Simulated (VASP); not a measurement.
A run of VASP 6.6.1:

File POSCAR:

```
TiS2
1.0
    3.4106015401      0.0000000000      0.0000000000
   -1.7053007700      2.9536675759      0.0000000000
    0.0000000000      0.0000000000      5.7387202278
Ti S
1 2
Direct
    0.0000000000      0.0000000000      0.0000000000
    0.3333333333      0.6666666667      0.2449123195
    0.6666666667      0.3333333333      0.7550876805
```

File INCAR.step1:

```
  PREC = Accurate
  ENCUT = 400
  EDIFF = 1E-5
  ISMEAR = -1
  SIGMA = 0.02
  LREAL = False
  LASPH = True
  NELM = 120
  ALGO = Normal
  ISIF = 2
  LWAVE = True
  LCHARG = False
  NBANDS = 19
  GGA = PE
  GGA_COMPAT = False
```

INCAR.step2

```
  PREC = Accurate
  ENCUT = 400
  EDIFF = 1E-6
  ISMEAR = -1
  SIGMA = 0.02
  LREAL = False
  LASPH = True
  NELM = 120
  ALGO = Normal
  ISIF = 2
  LWAVE = False
  LCHARG = False
  GGA = PE
  LHFCALC = True
  HFSCREEN = 0.2079
  PRECFOCK = Normal
  NBANDS = 19
  ISTART = 1
  GGA_COMPAT = False
```

File KPOINTS:

```
Automatic mesh
0
Gamma
  6 6 4
```

Potentials or basis: VASP PAW PBE potentials, release 64 (Ti_sv, S).

Run with:

```sh
$ cat potpaw_PBE.64/Ti_sv/POTCAR potpaw_PBE.64/S/POTCAR > POTCAR
$ cp INCAR.step1 INCAR
$ mpirun -np 1 vasp_std > vasp.out
$ cp INCAR.step2 INCAR
$ mpirun -np 1 vasp_std > vasp.out
```

Hardware: 1 thread of Intel(R) Xeon(R) 6975P-C (Granite Rapids), with other jobs on the host.

**Question.** Estimate the wall time of this run.

**Answer.** Run time: 38 min on 1 thread of Intel(R) Xeon(R) 6975P-C (Granite Rapids), on a shared host, peak memory 0.27 GiB. Counts: k points 24.
